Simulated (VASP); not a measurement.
A run of VASP 6.6.1 is set up as follows.

File INCAR:

```
PREC = Accurate ; ENCUT = 500
EDIFF = 1E-6 ; ISMEAR = 0
SIGMA = 0.1 ; LREAL = False
LASPH = True ; NELM = 120
ALGO = Normal ; ISIF = 2
LWAVE = False ; LCHARG = False
GGA = PS ; NBANDS = 16
GGA_COMPAT = False
```

The input KPOINTS:

```
regular mesh
0
Gamma
  12 12 12
```

File POSCAR:

```
GaSb
1.0
    0.0509278407      3.0913199286      3.0913199286
    3.0913199286      0.0509278407      3.0913199286
    3.0913199286      3.0913199286      0.0509278407
Ga Sb
1 1
Direct
    0.0011531777      0.0011531777      0.0011531777
    0.2488468223      0.2488468223      0.2488468223
```

Potentials or basis: VASP PAW PBE potentials, release 64 (Ga_d, Sb).

The run is started by

```sh
$ cat potpaw_PBE.64/Ga_d/POTCAR potpaw_PBE.64/Sb/POTCAR > POTCAR
$ mpirun -np 1 vasp_std > vasp.out
```

Q: Estimate the pressure.

A: -0.4 GPa.

Q: Estimate the band gap on the k mesh.

A: Zero (filled and empty bands touch).

Stress tensor (GPa, compression positive):
```
-0.40 -0.65 -0.65
-0.65 -0.40 -0.65
-0.65 -0.65 -0.40
```

Caveat: the cell differs from its parent crystal (strained cell); semilocal functionals underestimate gaps, and a narrow one can read as zero; the PAW data sets were made with another functional, which shifts forces and pressure a little; spin-orbit coupling is left out, which moves the levels of the heavy elements.

The PBEsol single point behind this (2 atoms in its input) needed 2.3 min of wall time on one MPI rank of Intel Xeon 8259CL. The host was shared, so the time is rough.
